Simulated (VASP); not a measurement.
# C (R-3m) in VASP: a series of runs

The runs below take C through relaxation of the atoms, with PBEsol.

Everything below comes from runs of VASP 6.6.1. Logs are shortened: lines on timing, memory, paths and dates and some standing lists are left out, and cuts for length are marked.

**1. The cell of the first run**

It takes space group R-3m (No. 166, trigonal). Conventional cell: a = 2.475 Å, b = 2.475 Å, c = 6.166 Å, α = 90.00°, β = 90.00°, γ = 120.00°. Within 2.0 Å of C (site symmetry 3m) lie 4 C at 1.52 to 1.54 Å.

**2. Relaxation of the atoms, PBEsol (strained cell)**

Input file INCAR:

```
SYSTEM = C
PREC = Accurate
ENCUT = 520
EDIFF = 1E-7
ISMEAR = 0
SIGMA = 0.02
LREAL = .False.
LASPH = .True.
NELM = 120
ALGO = Normal
ISIF = 2
LWAVE = .False.
LCHARG = .False.
GGA = PS
IBRION = 2
NSW = 60
EDIFFG = -0.002
GGA_COMPAT = .False.
NELMIN = 4
```

Input file KPOINTS:

```
Automatic mesh
0
Gamma
  9 9 9
  0 0 0
```

Input file POSCAR:

```
C
1.0
    0.0198915567      1.7700716368      1.7700716368
    1.7700716368      0.0198915567      1.7700716368
    1.7700716368      1.7700716368      0.0198915567
C
2
Direct
    0.0001920955      0.0001920955      0.0001920955
    0.2498079045      0.2498079045      0.2498079045
```

Potentials or basis: VASP PAW PBE potentials, release 64 (C).

Command:

```console
$ cat potpaw_PBE.64/C/POTCAR > POTCAR
$ mpirun -np 1 vasp_std > vasp.out
```

OUTCAR:

```text
SYSTEM = C
   PREC = Accurate
   ENCUT = 520
   EDIFF = 1E-7
   ISMEAR = 0
   LREAL = .False.
   LASPH = .True.
   NELM = 120
   ISIF = 2
   GGA = PS
   IBRION = 2
   NSW = 60
   EDIFFG = -0.002
   NELMIN = 4

 ion  position               nearest neighbor table
   1  0.000  0.000  0.000-   2 1.52   2 1.52   2 1.52   2 1.54
   2  0.250  0.250  0.250-   1 1.52   1 1.52   1 1.52   1 1.54

  LATTYP: Found a trigonal (rhomboedric) cell.
 ALAT       =     2.5033383457
 COS(alpha) =     0.5112054337

  Lattice vectors:

 A1 = (   0.0198915567,   1.7700716368,   1.7700716368)
 A2 = (   1.7700716368,   0.0198915567,   1.7700716368)
 A3 = (   1.7700716368,   1.7700716368,   0.0198915567)

Analysis of symmetry for initial positions (statically):
=====================================================================
 Subroutine PRICEL returns:
 Original cell was already a primitive cell.

 Routine SETGRP: Setting up the symmetry group for a
 trigonal (rhombohedral) supercell.

 Subroutine GETGRP returns: Found 12 space group operations
 (whereof  6 operations were pure point group operations)
 out of a pool of 12 trial point group operations.

The static configuration has the point symmetry C_3v.
 The point group associated with its full space group is D_3d.

Analysis of symmetry for dynamics (positions and initial velocities):
=====================================================================
 Subroutine PRICEL returns:
 Original cell was already a primitive cell.

 Routine SETGRP: Setting up the symmetry group for a
 trigonal (rhombohedral) supercell.

 Subroutine GETGRP returns: Found 12 space group operations
 (whereof  6 operations were pure point group operations)
 out of a pool of 12 trial point group operations.

The dynamic configuration has the point symmetry C_3v.
 The point group associated with its full space group is D_3d.

 Subroutine INISYM returns: Found 12 space group operations
 (whereof  6 operations are pure point group operations),
 and found     1 'primitive' translations

----------------------------------------------------------------------------------------

                                     Primitive cell

  volume of cell :      10.9049

  direct lattice vectors                    reciprocal lattice vectors
     0.019891557  1.770071637  1.770071637    -0.287281141  0.284088635  0.284088635
     1.770071637  0.019891557  1.770071637     0.284088635 -0.287281141  0.284088635
     1.770071637  1.770071637  0.019891557     0.284088635  0.284088635 -0.287281141

  length of vectors
     2.503338346  2.503338346  2.503338346     0.493906022  0.493906022  0.493906022

  position of ions in fractional coordinates (direct lattice)
     0.000192095  0.000192095  0.000192095
     0.249807905  0.249807905  0.249807905

  ion indices of the primitive-cell ions
   primitive index   ion index
                 1           1
                 2           2

----------------------------------------------------------------------------------------

 KPOINTS: Automatic mesh

Automatic generation of k-mesh.
 Grid dimensions read from file:
 generate k-points for:    9    9    9

 Generating k-lattice:

  Cartesian coordinates                     Fractional coordinates (reciprocal lattice)
    -0.031920127  0.031565404  0.031565404     0.111111111 -0.000000000 -0.000000000
     0.031565404 -0.031920127  0.031565404    -0.000000000  0.111111111 -0.000000000
     0.031565404  0.031565404 -0.031920127    -0.000000000 -0.000000000  0.111111111

  Length of vectors
     0.054878447  0.054878447  0.054878447

  Shift w.r.t. Gamma in fractional coordinates (k-lattice)
     0.000000000  0.000000000  0.000000000

 Subroutine IBZKPT returns following result:
 ===========================================

 Found     85 irreducible k-points:

 Following reciprocal coordinates:
            Coordinates               Weight
  0.000000  0.000000  0.000000      1.000000
  0.111111  0.000000 -0.000000      6.000000
  0.222222 -0.000000 -0.000000      6.000000
  0.333333 -0.000000 -0.000000      6.000000
  0.444444 -0.000000 -0.000000      6.000000
  0.111111  0.111111  0.000000      6.000000
[... 16 lines left out ...]
 -0.333333  0.333333  0.000000      6.000000
  0.444444  0.444444 -0.000000      6.000000
 [... further k-points ...]
   k-points           NKPTS =     85   k-points in BZ     NKDIM =     85   number of bands    NBANDS=      8
   number of dos      NEDOS =    301   number of ions     NIONS =      2
   total plane-waves  NPLWV =   8000
   dimension x,y,z NGX =    20 NGY =   20 NGZ =   20
   dimension x,y,z NGXF=    40 NGYF=   40 NGZF=   40
   ions per type =               2
   NGX,Y,Z   is equivalent  to a cutoff of  13.28, 13.28, 13.28 a.u.
   NGXF,Y,Z  is equivalent  to a cutoff of  26.56, 26.56, 26.56 a.u.
 SYSTEM =  C
   PREC   = accura    normal or accurate (medium, high low for compatibility)
   ISTART =      0    job   : 0-new  1-cont  2-samecut
   ICHARG =      2    charge: 1-file 2-atom 10-const
   ISPIN  =      1    spin polarized calculation?
   LNONCOLLINEAR =      F non collinear calculations
   LSORBIT =      F    spin-orbit coupling
   LASPH  =      T    aspherical Exc in radial PAW
   ENCUT  =  520.0 eV  38.22 Ry    6.18 a.u.   4.65  4.65  4.65*2*pi/ulx,y,z
   NELM   =    120;   NELMIN=  4; NELMDL= -5     # of ELM steps
   EDIFF  = 0.1E-06   stopping-criterion for ELM
   LREAL  =      F    real-space projection
   EDIFFG = -.2E-02   stopping-criterion for IOM
   NSW    =     60    number of steps for IOM
   IBRION =      2    ionic relax: 0-MD 1-quasi-New 2-CG
   NFREE  =      1    steps in history (QN), initial steepest desc. (CG)
   ISIF   =      2    stress and relaxation
   ISYM   =      2    0-nonsym 1-usesym 2-fastsym
   POTIM  = 0.5000    time-step for ionic-motion
   TEBEG  =    0.0;   TEEND  =   0.0 temperature during run
   PSTRESS=    0.0 pullay stress
   NELECT =       8.0000    total number of electrons
   NUPDOWN=      -1.0000    fix difference up-down
   EMIN   =  10.00;   EMAX   =-10.00  energy-range for DOS
   EFERMI =   0.00;   METHOD = LEGACY
   ISMEAR =     0;   SIGMA  =   0.02  broadening in eV -4-tet -1-fermi 0-gaus
   EFERMI_NEDOS =   21; number of points for ismear=-14 and -15
   IALGO  =     38    algorithm
   IMIX   =      4    mixing-type and parameters
     AMIX     =   0.40;   BMIX     =  1.00
     AMIX_MAG =   1.60;   BMIX_MAG =  1.00
  volume/ion in A,a.u.               =       5.45        36.79
  Fermi-wavevector in a.u.,A,eV,Ry     =   1.476494  2.790168 29.661157  2.180034
  Thomas-Fermi vector in A             =   2.591014
   LORBIT       =      0    0 simple, 1 ext, 2 COOP (PROOUT), +10 PAW based schemes
   GGA     = PS    functional components
   LHFCALC =     F    Hartree Fock is set to
   AEXX    =    0.0000 exact exchange contribution
   IVDW    =     0    specifies the selected vdW correction
   LEPSILON=     F    determine dielectric tensor
   LRPA    =     F    only Hartree local field effects (RPA)
 conjugate gradient relaxation of ions
 non-spin polarized calculation
 Gauss-broadening in eV      SIGMA  =   0.02
  energy-cutoff  :      520.00
  volume of cell :       10.90
 maximum number of plane-waves:       305
   NGX =  9   NGY =  9   NGZ =  9

--------------------------------------- Ionic step        1  -------------------------------------------

 number of electron       7.9999999 magnetization

 Free energy of the ion-electron system (eV)
  ---------------------------------------------------
  ext. energy  EPLUGINS =         0.00000000
  ---------------------------------------------------
  free energy    TOTEN  =       -19.22571240 eV

  energy without entropy =      -19.22571240  energy(sigma->0) =      -19.22571240

------------------------ aborting loop because EDIFF is reached ----------------------------------------

  FORCE on cell =-STRESS in cart. coord.  units (eV):
  Direction    XX          YY          ZZ          XY          YZ          ZX
  --------------------------------------------------------------------------------------
  -------------------------------------------------------------------------------------
  Total        1.0155822      1.0155822      1.0155822     -0.4688159     -0.4688159     -0.4688159
  in kB      149.2127552    149.2127552    149.2127552    -68.8800022    -68.8800022    -68.8800022
  external PRESSURE =     149.2127552 kB  Pullay stress =       0.0000000 kB
[... 57 lines left out ...]
  energy  without entropy=      -19.2257108345  energy(sigma->0) =      -19.22571083

--------------------------------------- Ionic step        3  -------------------------------------------

 number of electron       7.9999999 magnetization

 Free energy of the ion-electron system (eV)
  ---------------------------------------------------
  ext. energy  EPLUGINS =         0.00000000
  ---------------------------------------------------
  free energy    TOTEN  =       -19.22571264 eV

  energy without entropy =      -19.22571264  energy(sigma->0) =      -19.22571264

 E-fermi :  10.4319     XC(G=0): -13.6285

 val. band max:       10.3183504511   @ k =   0.0000   0.0000   0.0000
 cond. band min:      14.4068668345   @ k =   0.3333   0.3333  -0.0000
 fundamental gap:      4.0885163834
 Fermi energy:        10.4319066487

 k-point     1 :       0.0000    0.0000    0.0000
  band No.  band energies     occupation
      1     -11.7719      2.00000
      2      10.2258      2.00000
      3      10.3184      2.00000
      4      10.3184      2.00000
      5      15.6036      0.00000
      6      16.0964      0.00000
      7      16.0964      0.00000
      8      24.5907      0.00000
[... 243 lines left out ...]
 k-point    24 :       0.4444    0.4444   -0.0000
  band No.  band energies     occupation
      1      -4.5523      2.00000
      2      -0.8815      2.00000
      3       3.7018      2.00000
      4       3.9501      2.00000
      5      14.5194      0.00000
      6      15.7005      0.00000
      7      27.2667      0.00000
      8      27.2844      0.00000

 [... further k-points ...]
[... 5 lines left out ...]
  --------------------------------------------------------------------------------------
  -------------------------------------------------------------------------------------
  Total        1.0154724      1.0154724      1.0154724     -0.4685543     -0.4685543     -0.4685543
  in kB      149.1966178    149.1966178    149.1966178    -68.8415783    -68.8415783    -68.8415783
  external PRESSURE =     149.1966178 kB  Pullay stress =       0.0000000 kB
[... 17 lines left out ...]
  FREE ENERGIE OF THE ION-ELECTRON SYSTEM (eV)
  ---------------------------------------------------
  free  energy   TOTEN  =       -19.2257126373 eV

  energy  without entropy=      -19.2257126373  energy(sigma->0) =      -19.22571264

 reached required accuracy - stopping structural energy minimisation
```

Run time: 20 s. Hardware: 1 thread of Intel Xeon 8259CL, shared host; peak memory 0.12 GiB.

Results:

| Property | Result |
| --- | --- |
| Free energy | -19.2257 eV |
| Energy gained by relaxing | 0.0 meV/atom |
| Ionic steps | 3 |
| Pressure after relaxing | 14.9 GPa |
| Band gap on the k mesh | 4.09 eV (least direct gap 5.29 eV) |

Final structure:
```
C
1.0
     0.01989    1.77007    1.77007
     1.77007    0.01989    1.77007
     1.77007    1.77007    0.01989
C
2
Cartesian
  0.0007 0.0007 0.0007
  0.8893 0.8893 0.8893
```

Levels at points of the mesh, in eV from the valence-band top:
```csv
k point,band 1,band 2,band 3,band 4,band 5,band 6,band 7,band 8
"(0.00, 0.00, 0.00)",-22.09,-0.09,0.00,0.00,5.29,5.78,5.78,14.27
```

Caveat: the cell differs from its parent crystal (strained cell); the PAW data sets were made with another functional, which shifts forces and pressure a little.

**3. Relaxation of the atoms, PBEsol (strained cell)**

Input file INCAR:

```
SYSTEM = C
  ALGO = Normal
  EDIFF = 1E-7
  EDIFFG = -0.002
  ENCUT = 520
  GGA = PS
  GGA_COMPAT = .False.
  IBRION = 2
  ISIF = 2
  ISMEAR = 0
  LASPH = .True.
  LCHARG = .False.
  LREAL = .False.
  LWAVE = .False.
  NELM = 120
  NELMIN = 4
  NSW = 60
  PREC = Accurate
  SIGMA = 0.02
```

Input file KPOINTS:

```
k-points
0
Gamma
  9 9 9
  0 0 0
```

Input file POSCAR:

```
C
1.0
    0.0198519884      1.7700320685      1.7700320685
    1.7700320685      0.0198519884      1.7700320685
    1.7700320685      1.7700320685      0.0198519884
C
2
Direct
    0.0001920955      0.0001920955      0.0001920955
    0.2498079045      0.2498079045      0.2498079045
```

Potentials or basis: VASP PAW PBE potentials, release 64 (C).

Command:

```console
$ cat potpaw_PBE.64/C/POTCAR > POTCAR
$ mpirun -np 1 vasp_std > vasp.out
```

Run time: 22 s. Hardware: 1 thread of Intel Xeon 8259CL, shared host; peak memory 0.12 GiB.

The run converged. Its results:

| Property | Result |
| --- | --- |
| Free energy | -19.2257 eV |
| Energy gained by relaxing | 0.0 meV/atom |
| Ionic steps | 3 |
| Pressure after relaxing | 14.9 GPa |
| Band gap on the k mesh | 4.09 eV (least direct gap 5.29 eV) |

Stress tensor (GPa, compression positive):
```
14.94 -6.87 -6.87
-6.87 14.94 -6.87
-6.87 -6.87 14.94
```

Final structure:
```
C
1.0
     0.01985    1.77003    1.77003
     1.77003    0.01985    1.77003
     1.77003    1.77003    0.01985
C
2
Direct
  0.00020 0.00020 0.00020
  0.24980 0.24980 0.24980
```

Levels at points of the mesh, in eV from the valence-band top:
```tsv
k point	band 1	band 2	band 3	band 4	band 5	band 6	band 7	band 8
(0.00, 0.00, 0.00)	-22.09	-0.09	0.00	0.00	5.29	5.78	5.78	14.27
```

Caveat: the cell differs from its parent crystal (strained cell); the PAW data sets were made with another functional, which shifts forces and pressure a little. A k mesh can miss the band edges.

**4. Relaxation of the atoms, PBEsol (strained cell)**

Input file INCAR:

```
ALGO = Normal ; EDIFF = 1E-7
EDIFFG = -0.002 ; ENCUT = 520
GGA = PS ; GGA_COMPAT = False
IBRION = 2 ; ISIF = 2
ISMEAR = 0 ; LASPH = True
LCHARG = False ; LREAL = False
LWAVE = False ; NELM = 120
NELMIN = 4 ; NSW = 60
PREC = Accurate ; SIGMA = 0.02
```

Input file KPOINTS:

```
k-points
0
Gamma
  9 9 9
```

Input file POSCAR:

```
C
1.0
    0.0284293211      1.7786094012      1.7786094012
    1.7786094012      0.0284293211      1.7786094012
    1.7786094012      1.7786094012      0.0284293211
C
2
Direct
    0.0000000000      0.0000000000      0.0000000000
    0.2500000000      0.2500000000      0.2500000000
```

Command:

```console
$ cat potpaw_PBE.64/C/POTCAR > POTCAR
$ mpirun -np 1 vasp_std > vasp.out
```

Run time: 26 s. Hardware: 1 thread of Intel Xeon 8259CL, shared host; peak memory 0.12 GiB.

Results (log left out):

```yaml
Free_energy: -19.2242 eV
Energy_gained_by_relaxing: 0.1 meV/atom
Ionic_steps: 3
Pressure_after_relaxing: 11.5 GPa
Band_gap_on_the_k_mesh: 4.05 eV (least direct gap 5.10 eV)
```

Stress tensor (GPa, compression positive):
```
11.50 -9.63 -9.63
-9.63 11.50 -9.63
-9.63 -9.63 11.50
```

Step by step:
```csv
step,energy change (eV),largest force (eV/Å),pressure (GPa)
1,0.0000,0.1133,11.56
2,0.0010,0.2964,11.36
3,-0.0002,0.0000,11.50
```

Final structure:
```xyz
2
Lattice="0.0284 1.7786 1.7786 1.7786 0.0284 1.7786 1.7786 1.7786 0.0284" Properties=species:S:1:pos:R:3 pbc="T T T"
C     0.0009    0.0009    0.0009
C     0.8955    0.8955    0.8955
```

Levels at points of the mesh, in eV from the valence-band top:
| k point | band 1 | band 2 | band 3 | band 4 | band 5 | band 6 | band 7 | band 8 |
| --- | --- | --- | --- | --- | --- | --- | --- | --- |
| (0.00, 0.00, 0.00) | -22.00 | -0.12 | 0.00 | 0.00 | 5.10 | 5.82 | 5.82 | 14.12 |

Caveat: the cell differs from its parent crystal (strained cell); the PAW data sets were made with another functional, which shifts forces and pressure a little.
